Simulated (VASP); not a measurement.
# CuO (Cccm) in VASP: single point with PBE+D3(BJ)

Aim: the single point of CuO with PBE+D3(BJ).

All numbers are computed with VASP 6.6.1; they aren't measurements. Logs are shortened: lines on timing, memory, paths and dates and some standing lists are left out, and cuts for length are marked.

## Step 1: The cell of the first run

The typed cell holds 4 atoms: a = 2.911 Å, b = 2.911 Å, c = 5.144 Å, α = 90.00°, β = 90.00°, γ = 90.03°.

## Step 2: Single point, PBE+D3(BJ)

INCAR reads:

```
SYSTEM = CuO
  PREC = Accurate
  ENCUT = 820
  EDIFF = 1E-6
  ISMEAR = 0
  SIGMA = 0.1
  LREAL = .FALSE.
  LASPH = .TRUE.
  NELM = 120
  ALGO = Normal
  ISIF = 2
  LWAVE = .FALSE.
  LCHARG = .FALSE.
  GGA = PE
  IVDW = 12
  NBANDS = 33
  GGA_COMPAT = .FALSE.
```

KPOINTS reads:

```
regular mesh
0
G
  14 14 8
  0 0 0
```

POSCAR reads:

```
CuO
1.0
    2.0576146464     -2.0588345369      0.0000000000
    2.0576146464      2.0588345369      0.0000000000
    0.0000000000      0.0000000000      5.1439075383
Cu O
2 2
Direct
    0.0000000000      0.5000000000      0.0000000000
    0.5000000000      0.0000000000      0.5000000000
    0.5000000000      0.5000000000      0.2500000000
    0.5000000000      0.5000000000      0.7500000000
```

Potentials or basis: VASP PAW PBE potentials, release 64 (Cu_sv_GW, O).

Run with:

```
> cat potpaw_PBE.64/Cu_sv_GW/POTCAR potpaw_PBE.64/O/POTCAR > POTCAR
> mpirun -np 1 vasp_std > vasp.out
```

OUTCAR:

```text
SYSTEM = CuO
   PREC = Accurate
   ENCUT = 820
   EDIFF = 1E-6
   ISMEAR = 0
   LREAL = .FALSE.
   LASPH = .TRUE.
   NELM = 120
   ISIF = 2
   GGA = PE
   IVDW = 12
 IVDW          = 12

 ion  position               nearest neighbor table
   1  0.000  0.500  0.000-   3 1.94   4 1.94   3 1.94   4 1.94
   2  0.500  0.000  0.500-   3 1.94   4 1.94   3 1.94   4 1.94
   3  0.500  0.500  0.250-   1 1.94   2 1.94   2 1.94   1 1.94
   4  0.500  0.500  0.750-   1 1.94   2 1.94   2 1.94   1 1.94

  LATTYP: Found a base centered orthorhombic cell.
 ALAT       =     4.1152292928
 B/A-ratio  =     1.0005928664
 C/A-ratio  =     1.2499686341

  Lattice vectors:

 A1 = (   2.0576146464,  -2.0588345369,   0.0000000000)
 A2 = (   2.0576146464,   2.0588345369,   0.0000000000)
 A3 = (   0.0000000000,   0.0000000000,   5.1439075383)

Analysis of symmetry for initial positions (statically):
=====================================================================
 Subroutine PRICEL returns:
 Original cell was already a primitive cell.

 Routine SETGRP: Setting up the symmetry group for a
 base centered orthorhombic supercell.

 Subroutine GETGRP returns: Found  8 space group operations
 (whereof  4 operations were pure point group operations)
 out of a pool of  8 trial point group operations.

The static configuration has the point symmetry C_2h.
 The point group associated with its full space group is D_2h.

Analysis of symmetry for dynamics (positions and initial velocities):
=====================================================================
 Subroutine PRICEL returns:
 Original cell was already a primitive cell.

 Routine SETGRP: Setting up the symmetry group for a
 base centered orthorhombic supercell.

 Subroutine GETGRP returns: Found  8 space group operations
 (whereof  4 operations were pure point group operations)
 out of a pool of  8 trial point group operations.

The dynamic configuration has the point symmetry C_2h.
 The point group associated with its full space group is D_2h.

 Subroutine INISYM returns: Found  8 space group operations
 (whereof  4 operations are pure point group operations),
 and found     1 'primitive' translations

----------------------------------------------------------------------------------------

                                     Primitive cell

  volume of cell :      43.5821

  direct lattice vectors                    reciprocal lattice vectors
     2.057614646 -2.058834537  0.000000000     0.242999825 -0.242855844  0.000000000
     2.057614646  2.058834537  0.000000000     0.242999825  0.242855844  0.000000000
     0.000000000  0.000000000  5.143907538     0.000000000  0.000000000  0.194404739

  length of vectors
     2.910769260  2.910769260  5.143907538     0.343551854  0.343551854  0.194404739

  position of ions in fractional coordinates (direct lattice)
     1.000000000  0.500000000  0.000000000
     0.500000000  1.000000000  0.500000000
     0.500000000  0.500000000  0.250000000
     0.500000000  0.500000000  0.750000000

  ion indices of the primitive-cell ions
   primitive index   ion index
                 1           1
                 2           2
                 3           3
                 4           4

----------------------------------------------------------------------------------------

 KPOINTS: regular mesh

Automatic generation of k-mesh.
 Grid dimensions read from file:
 generate k-points for:   14   14    8

 Generating k-lattice:

  Cartesian coordinates                     Fractional coordinates (reciprocal lattice)
     0.017357130 -0.017346846  0.000000000     0.071428571  0.000000000  0.000000000
     0.017357130  0.017346846  0.000000000     0.000000000  0.071428571  0.000000000
     0.000000000  0.000000000  0.024300592     0.000000000  0.000000000  0.125000000

  Length of vectors
     0.024539418  0.024539418  0.024300592

  Shift w.r.t. Gamma in fractional coordinates (k-lattice)
     0.000000000  0.000000000  0.000000000

 Subroutine IBZKPT returns following result:
 ===========================================

 Found    285 irreducible k-points:

 Following reciprocal coordinates:
            Coordinates               Weight
  0.000000  0.000000  0.000000      1.000000
  0.071429  0.000000  0.000000      4.000000
  0.142857  0.000000  0.000000      4.000000
  0.214286  0.000000  0.000000      4.000000
  0.285714  0.000000  0.000000      4.000000
  0.357143  0.000000  0.000000      4.000000
[... 16 lines left out ...]
  0.214286  0.142857  0.000000      4.000000
  0.285714  0.142857  0.000000      4.000000
 [... further k-points ...]
   k-points           NKPTS =    285   k-points in BZ     NKDIM =    285   number of bands    NBANDS=     33
   number of dos      NEDOS =    301   number of ions     NIONS =      4
   total plane-waves  NPLWV =  37632
   dimension x,y,z NGX =    28 NGY =   28 NGZ =   48
   dimension x,y,z NGXF=    56 NGYF=   56 NGZF=   96
   ions per type =               2   2
   NGX,Y,Z   is equivalent  to a cutoff of  15.99, 15.99, 15.51 a.u.
   NGXF,Y,Z  is equivalent  to a cutoff of  31.98, 31.98, 31.03 a.u.
 SYSTEM =  CuO
   PREC   = accura    normal or accurate (medium, high low for compatibility)
   ISTART =      0    job   : 0-new  1-cont  2-samecut
   ICHARG =      2    charge: 1-file 2-atom 10-const
   ISPIN  =      1    spin polarized calculation?
   LNONCOLLINEAR =      F non collinear calculations
   LSORBIT =      F    spin-orbit coupling
   LASPH  =      T    aspherical Exc in radial PAW
   ENCUT  =  820.0 eV  60.27 Ry    7.76 a.u.   6.80  6.80 12.01*2*pi/ulx,y,z
   NELM   =    120;   NELMIN=  2; NELMDL= -5     # of ELM steps
   EDIFF  = 0.1E-05   stopping-criterion for ELM
   LREAL  =      F    real-space projection
[... 7 lines left out ...]
   TEBEG  =    0.0;   TEEND  =   0.0 temperature during run
   PSTRESS=    0.0 pullay stress
   NELECT =      50.0000    total number of electrons
   NUPDOWN=      -1.0000    fix difference up-down
   EMIN   =  10.00;   EMAX   =-10.00  energy-range for DOS
   EFERMI =   0.00;   METHOD = LEGACY
   ISMEAR =     0;   SIGMA  =   0.10  broadening in eV -4-tet -1-fermi 0-gaus
   EFERMI_NEDOS =   21; number of points for ismear=-14 and -15
   IALGO  =     38    algorithm
   IMIX   =      4    mixing-type and parameters
     AMIX     =   0.40;   BMIX     =  1.00
     AMIX_MAG =   1.60;   BMIX_MAG =  1.00
  volume/ion in A,a.u.               =      10.90        73.53
  Fermi-wavevector in a.u.,A,eV,Ry     =   1.713807  3.238626 39.962148  2.937135
  Thomas-Fermi vector in A             =   2.791482
   LORBIT       =      0    0 simple, 1 ext, 2 COOP (PROOUT), +10 PAW based schemes
   GGA     = PE    functional components
   LHFCALC =     F    Hartree Fock is set to
   AEXX    =    0.0000 exact exchange contribution
   IVDW    =    12    specifies the selected vdW correction
   LEPSILON=     F    determine dielectric tensor
   LRPA    =     F    only Hartree local field effects (RPA)
 non-spin polarized calculation
 Gauss-broadening in eV      SIGMA  =   0.10
  energy-cutoff  :      820.00
  volume of cell :       43.58
 maximum number of plane-waves:      2352
   NGX = 13   NGY = 13   NGZ = 25

 number of electron      49.9999998 magnetization

 Free energy of the ion-electron system (eV)
  ---------------------------------------------------
  ext. energy  EPLUGINS =         0.00000000
  ---------------------------------------------------
  free energy    TOTEN  =       -19.89498227 eV

  energy without entropy =      -19.88202711  energy(sigma->0) =      -19.88850469

 E-fermi :   5.1495     XC(G=0): -11.7595

 val. band max:        5.1453032244   @ k =  -0.4286   0.0714   0.1250
 cond. band min:       5.1499384061   @ k =  -0.4286   0.3571   0.3750
 fundamental gap:      0.0046351817
 Fermi energy:         5.1495375448

 k-point     1 :       0.0000    0.0000    0.0000
  band No.  band energies     occupation
      1    -107.6584      2.00000
      2    -107.6579      2.00000
      3     -65.1477      2.00000
      4     -65.1477      2.00000
      5     -65.1147      2.00000
      6     -65.1089      2.00000
[... 25 lines left out ...]
     32      19.7200      0.00000
     33      20.1877      0.00000

 k-point     2 :       0.0714    0.0000    0.0000
  band No.  band energies     occupation
      1    -107.6584      2.00000
      2    -107.6578      2.00000
      3     -65.1483      2.00000
      4     -65.1477      2.00000
      5     -65.1144      2.00000
      6     -65.1089      2.00000
[... 25 lines left out ...]
     32      19.8432      0.00000
     33      20.4629      0.00000

 k-point     3 :       0.1429    0.0000    0.0000
  band No.  band energies     occupation
      1    -107.6582      2.00000
      2    -107.6577      2.00000
      3     -65.1499      2.00000
      4     -65.1475      2.00000
      5     -65.1139      2.00000
      6     -65.1089      2.00000
[... 25 lines left out ...]
     32      20.0412      0.00000
     33      20.1806      0.00000

 k-point     4 :       0.2143    0.0000    0.0000
  band No.  band energies     occupation
      1    -107.6580      2.00000
      2    -107.6576      2.00000
      3     -65.1526      2.00000
      4     -65.1473      2.00000
      5     -65.1134      2.00000
      6     -65.1091      2.00000
[... 25 lines left out ...]
     32      19.9605      0.00000
     33      20.4590      0.00000

 k-point     5 :       0.2857    0.0000    0.0000
  band No.  band energies     occupation
      1    -107.6578      2.00000
      2    -107.6574      2.00000
      3     -65.1554      2.00000
      4     -65.1470      2.00000
      5     -65.1126      2.00000
      6     -65.1093      2.00000
[... 604 lines left out ...]
 k-point    22 :       0.1429    0.1429    0.0000
  band No.  band energies     occupation
      1    -107.6580      2.00000
      2    -107.6576      2.00000
      3     -65.1501      2.00000
      4     -65.1496      2.00000
      5     -65.1134      2.00000
      6     -65.1090      2.00000
[... 25 lines left out ...]
     32      18.0088      0.00000
     33      20.4197      0.00000

 k-point    23 :       0.2143    0.1429    0.0000
  band No.  band energies     occupation
      1    -107.6578      2.00000
      2    -107.6575      2.00000
      3     -65.1524      2.00000
      4     -65.1497      2.00000
      5     -65.1129      2.00000
      6     -65.1091      2.00000
[... 25 lines left out ...]
     32      17.8360      0.00000
     33      20.3891      0.00000

 k-point    24 :       0.2857    0.1429    0.0000
  band No.  band energies     occupation
      1    -107.6577      2.00000
      2    -107.6574      2.00000
      3     -65.1554      2.00000
      4     -65.1495      2.00000
      5     -65.1122      2.00000
      6     -65.1093      2.00000
[... 25 lines left out ...]
     32      18.1416      0.00000
     33      20.0240      0.00000

 [... further k-points ...]

------------------------ aborting loop because EDIFF is reached ----------------------------------------

 Edisp (eV)   -1.05335

 E8    (eV) :    -0.4051

  FORCE on cell =-STRESS in cart. coord.  units (eV):
  Direction    XX          YY          ZZ          XY          YZ          ZX
  --------------------------------------------------------------------------------------
  -------------------------------------------------------------------------------------
  Total      -0.18885    -0.19116    -0.16558    -0.00000     0.00000     0.00000
  in kB      -6.94255    -7.02754    -6.08726    -0.00000     0.00000     0.00000
  external pressure =       -6.69 kB  Pullay stress =        0.00 kB

 VOLUME and BASIS-vectors are now :
 -----------------------------------------------------------------------------
  energy-cutoff  :      820.00
  volume of cell :       43.58
      direct lattice vectors                 reciprocal lattice vectors
     2.057614646 -2.058834537  0.000000000     0.242999825 -0.242855844  0.000000000
     2.057614646  2.058834537  0.000000000     0.242999825  0.242855844  0.000000000
     0.000000000  0.000000000  5.143907538     0.000000000  0.000000000  0.194404739

 POSITION                                       TOTAL-FORCE (eV/Angst)
 -----------------------------------------------------------------------------------
      1.02881      1.02942      0.00000        -0.000000      0.000000      0.000000
      1.02881     -1.02942      2.57195         0.000000     -0.000000      0.000000
      2.05761      0.00000      1.28598        -0.000000     -0.000000      0.000000
      2.05761      0.00000      3.85793        -0.000000      0.000000      0.000000
 -----------------------------------------------------------------------------------
    total drift:                                0.000000      0.000000      0.000000

  FREE ENERGIE OF THE ION-ELECTRON SYSTEM (eV)
  ---------------------------------------------------
  free  energy   TOTEN  =       -20.9483288565 eV

  energy  without entropy=      -20.9353736987  energy(sigma->0) =      -20.94185128
```

Wall time 13 min (1 thread of Intel Xeon Platinum 8259CL at 2.50GHz (Skylake/Cascade Lake), shared host); peak memory 0.8 GiB.

Results:

```
Free energy                : -20.9483 eV
Pressure                   : -0.7 GPa
Band gap on the k mesh     : zero (bands 25 and 26 overlap by 1.16 eV)
Dispersion energy per atom : -0.263 eV
```

Stress tensor (GPa, compression positive):
```
-0.69  0.00  0.00
 0.00 -0.70  0.00
 0.00  0.00 -0.61
```

Levels at points of the mesh, in eV from the Fermi level:
```csv
k point,band 21,band 22,band 23,band 24,band 25,band 26,band 27,band 28,band 29,band 30
"(0.00, 0.00, 0.00)",-2.46,-2.43,-2.34,-1.99,0.66,0.66,1.40,6.06,7.28,13.33
"(0.50, 0.00, 0.00)",-2.32,-1.96,-1.61,-1.55,0.20,0.45,3.55,5.88,6.48,10.96
"(0.50, 0.50, 0.00)",-2.39,-2.39,-1.61,-1.23,-1.23,1.13,2.03,7.09,9.86,9.87
"(0.00, 0.00, 0.50)",-2.36,-2.36,-1.60,-1.60,0.09,0.09,3.47,3.47,11.58,11.58
"(0.50, 0.00, 0.50)",-2.44,-2.41,-2.08,-1.86,-0.16,0.67,4.21,5.87,8.27,8.81
"(0.50, 0.50, 0.50)",-1.99,-1.99,-1.45,-1.45,-0.50,-0.50,3.91,3.91,10.56,10.56
```

Caveat: semilocal functionals often make such compounds metallic where correlation or magnetic order opens a gap, which also shifts bond lengths. With open d or f shells a metallic result of PBE can be an artefact of self-interaction; +U or a hybrid may open a gap.
